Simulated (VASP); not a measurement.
Wanted: the native input for a VASP 6.6.1 run.

| Item | Value |
| --- | --- |
| Task | single point |
| Functional | HSE06 |
| Potentials or basis | VASP PAW PBE potentials, release 64 (Na_pv, F) |
| Cutoff | 520 eV |
| k mesh | 6 × 6 × 6 |
| Occupations | fermi-dirac, width 0.02 eV |
| Spin | no spin polarisation |
| Dipole correction | no |
| Grid for exact exchange (PRECFOCK) | Normal |
| Further INCAR settings | ALGO = Normal; EDIFF = 1e-06; NBANDS = 14 |
| Share of exact exchange | 0.25 |
| Screening parameter | 0.2079 1/Å |

NaF:

```
Na F
1.0
     0.00000    2.31886    2.31886
     2.31886    0.00000    2.31886
     2.31886    2.31886    0.00000
Na F
1 1
Direct
  0.00000 0.00000 0.00000
  0.50000 0.50000 0.50000
```

One way to write it, as run:

POSCAR

```
NaF
1.0
    0.0000000000      2.3188595978      2.3188595978
    2.3188595978      0.0000000000      2.3188595978
    2.3188595978      2.3188595978      0.0000000000
Na F
1 1
Direct
    0.0000000000      0.0000000000      0.0000000000
    0.5000000000      0.5000000000      0.5000000000
```

INCAR.step1

```
SYSTEM = NaF
PREC = Accurate
ENCUT = 520
EDIFF = 1E-5
ISMEAR = -1
SIGMA = 0.02
LREAL = .False.
LASPH = .True.
NELM = 60
ALGO = Normal
ISIF = 2
LWAVE = .True.
NBANDS = 14
GGA = PE
```

INCAR.step2

```
SYSTEM = NaF
PREC = Accurate
ENCUT = 520
EDIFF = 1E-6
ISMEAR = -1
SIGMA = 0.02
LREAL = .False.
LASPH = .True.
NELM = 60
ALGO = Normal
ISIF = 2
LWAVE = .False.
LCHARG = .True.
GGA = PE
LHFCALC = .True.
HFSCREEN = 0.2079
PRECFOCK = Normal
LELF = .True.
LVHAR = .True.
NBANDS = 14
ISTART = 1
```

KPOINTS

```
Automatic mesh
0
Gamma
  6 6 6
  0 0 0
```

Potentials or basis: VASP PAW PBE potentials, release 64 (Na_pv, F).

The run is started by

```console
$ cat potpaw_PBE.64/Na_pv/POTCAR potpaw_PBE.64/F/POTCAR > POTCAR
$ cp INCAR.step1 INCAR
$ mpirun -np 1 vasp_std > vasp.out
$ cp INCAR.step2 INCAR
$ mpirun -np 1 vasp_std > vasp.out
```

It gave:

```
Pressure               : 0.1 GPa
Band gap on the k mesh : 8.43 eV
```

Caveat: the PAW data sets were made with another functional, which shifts forces and pressure a little.

Wall time 7.7 min on 1 thread of AMD EPYC 9R45 96-Core Processor (Zen 5) (shared host), peak memory 0.21 GiB.
